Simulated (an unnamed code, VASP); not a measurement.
**Two plane-wave programs on MoN2**

Contents of INCAR:

```
SYSTEM = MoN2
ALGO     = Fast           ! electronic algorithm
EDIFF    = 1E-6           ! SCF threshold, eV
ENCUT    = 520            ! plane-wave cutoff, eV
GGA      = PS             ! functional
ISIF     = 2              ! what is computed and relaxed
ISMEAR   = -1             ! smearing method
LASPH    = .TRUE.         ! aspherical terms in the spheres
LCHARG   = .FALSE.        ! write CHGCAR
LDAU     = .TRUE.         ! DFT+U
LDAUJ    = 0 0          
LDAUL    = 2 -1           ! shell
LDAUPRINT= 1            
LDAUTYPE = 2            
LDAUU    = 1 0            ! U, eV
LMAXMIX  = 4              ! l up to which the mixer works
LREAL    = .FALSE.        ! projectors in reciprocal space
LWAVE    = .FALSE.        ! write WAVECAR
NBANDS   = 33             ! bands
NELM     = 150            ! most SCF steps
PREC     = Accurate       ! precision mode
SIGMA    = 0.05           ! smearing width, eV
```

File KPOINTS:

```
k-points
0
G
  6 6 10
  0 0 0
```

POSCAR

```
MoN2
1.0
    4.3480530000      0.0000000000      0.0000000000
    0.0000000000      4.3480530000      0.0000000000
    0.0000000000      0.0000000000      2.7674600000
Mo N
2 4
Direct
    0.0000000000      0.0000000000      0.0000000000
    0.5000000000      0.5000000000      0.0000000000
    0.6116470000      0.8883530000      0.5000000000
    0.3883530000      0.1116470000      0.5000000000
    0.1116470000      0.6116470000      0.5000000000
    0.8883530000      0.3883530000      0.5000000000
```

File input.yaml:

```yaml
crystal:
  lattice:
    - [4.348053, 0.0, 0.0]
    - [0.0, 4.348053, 0.0]
    - [0.0, 0.0, 2.76746]
  atoms:
    - { symbol: Mo, position: [0.0, 0.0, 0.0] }
    - { symbol: Mo, position: [0.5, 0.5, 0.0] }
    - { symbol: "N", position: [0.611647, 0.888353, 0.5] }
    - { symbol: "N", position: [0.388353, 0.111647, 0.5] }
    - { symbol: "N", position: [0.111647, 0.611647, 0.5] }
    - { symbol: "N", position: [0.888353, 0.388353, 0.5] }
hamiltonian:
  xc: pbesol
  pseudopotentials: { kind: paw }
  hubbard: { sites: [{ species: Mo, l: d, u_eff: 1.0 }] }
kpoints:
  mp_grid: { grid: [6, 6, 10] }
  band_path:
    path:
      - [[0.0, 0.0, 0.0], [0.0, 0.5, 0.0], [0.5, 0.5, 0.0], [0.0, 0.0, 0.0], [0.0, 0.0, 0.5], [0.0, 0.5, 0.5], [0.5, 0.5, 0.5], [0.0, 0.0, 0.5]]
      - [[0.0, 0.5, 0.0], [0.0, 0.5, 0.5]]
      - [[0.5, 0.5, 0.0], [0.5, 0.5, 0.5]]
    npoints: 14
scf:
  occupations: { method: fermi_dirac, width: 0.05 }
  n_extra_bands: 15
output:
  forces: true
  stress: true
  eigenvalues: true
  fatbands: false
```

Alike in both runs: functional PBEsol; k mesh 6 × 6 × 10; occupations fermi-dirac, width 0.05 eV; no spin polarisation; Hubbard terms Mo d U = 1.0 eV.

```csv
,VASP,unnamed code
version,VASP 6.6.1,unnamed code
potentials or method,"VASP PAW PBE potentials, release 64 (Mo_sv, N)",unnamed-code PAW
plane-wave cutoff (eV),520,420
valence electrons in the cell,48,48
task,single point,band structure
```

```tsv
	VASP	unnamed code	unnamed code less VASP
gap on the k mesh at the Fermi level (eV)	none	none	-
pressure (GPa)	-12.2	-13.9	-1.72
traceless stress, the component that is largest in VASP (GPa)	-0.76	-0.47	+0.285
rms of the force components (eV/Å)	0.074	0.004	-0.0703
```

VASP's potentials were made for PBE, not for PBEsol. The programs project onto different local orbitals, so the same U acts differently, and such runs can settle in different states. Atom by atom the forces differ by 0.070 eV/Å (rms over components). A gap of «none» marks a metal or a gap that the smearing closes.

Time and hardware:

|  | VASP | unnamed code |
| --- | --- | --- |
| wall time | not given | 8.8 s |
| run on | 1 core | 2 threads |
| processor | virtual AMD Turin | Arm Neoverse V1 |
| launch command | `mpirun -np 1 vasp_std > vasp.out` | `dft run input.yaml --threads 2 --pin off --max-ram 5632MiB --backend cpu --events-out ev --progress --plain --runs-dir out` |

Each run was timed once on a host shared with other jobs, which can slow it. A run may also have computed things that aren't shown. The unnamed code was a development build. These times show the scale of the cost.
